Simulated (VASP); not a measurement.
Runs of VASP 6.6.1 on AlBP2. Symmetry: R3m, No. 160, trigonal system. The conventional cell has a = 3.529 Å, b = 3.529 Å, c = 17.851 Å, α = 90.00°, β = 90.00°, γ = 120.00°. Within 2.6 Å of B (site symmetry 3m) lie 4 P at 1.97 to 2.13 Å. Within 3.0 Å of Al (site symmetry 3m) lie 4 P at 2.26 to 2.37 Å. Within 2.8 Å of P (site symmetry 3m) lie 3 B at 2.13 Å and 1 Al at 2.37 Å. Within 2.6 Å of P (site symmetry 3m) lie 1 B at 1.97 Å and 3 Al at 2.26 Å. 

```tsv
level	potentials or basis	cutoff (eV)	gap on the mesh (eV)	pressure (GPa)	largest force (eV/Å)
PBE	VASP PAW PBE potentials, release 64 (B, Al, P)	500	0.74	(b)	0.17
r2SCAN	VASP PAW PBE potentials, release 64 (B, Al, P)	550	(a)	0.0	0.06
LDA	VASP PAW LDA potentials, release 64 (B, Al, P)	500	0.61	-3.0	0.22
PBEsol	VASP PAW PBE potentials, release 64 (B, Al, P)	500	0.60	-0.7	0.23
```

Alike in all rows: task single point; no spin polarisation; cell as given; k mesh 4 × 4 × 4; smearing gaussian 0.01 eV.

**Question.** Fill in the values left out.

**Answer.** (a) 1.02; (b) 1.4.

Caveats: all runs use coarse meshes; semilocal functionals underestimate gaps, and a narrow one can read as zero (at least some runs); the PAW data sets were made with another functional, which shifts forces and pressure a little (at least some runs).

A k mesh can miss the band edges.

Wall times with 4 atoms in the input: LDA single point, 60 s; PBE single point, 67 s; PBEsol single point, 68 s; r2SCAN single point, 3.9 min. They ran on one MPI rank of Intel Xeon 8259CL. Launch command: `mpirun -np 1 vasp_std > vasp.out`. The times give a sense of scale, and aren't a controlled comparison. The hosts were shared, so the times are rough.
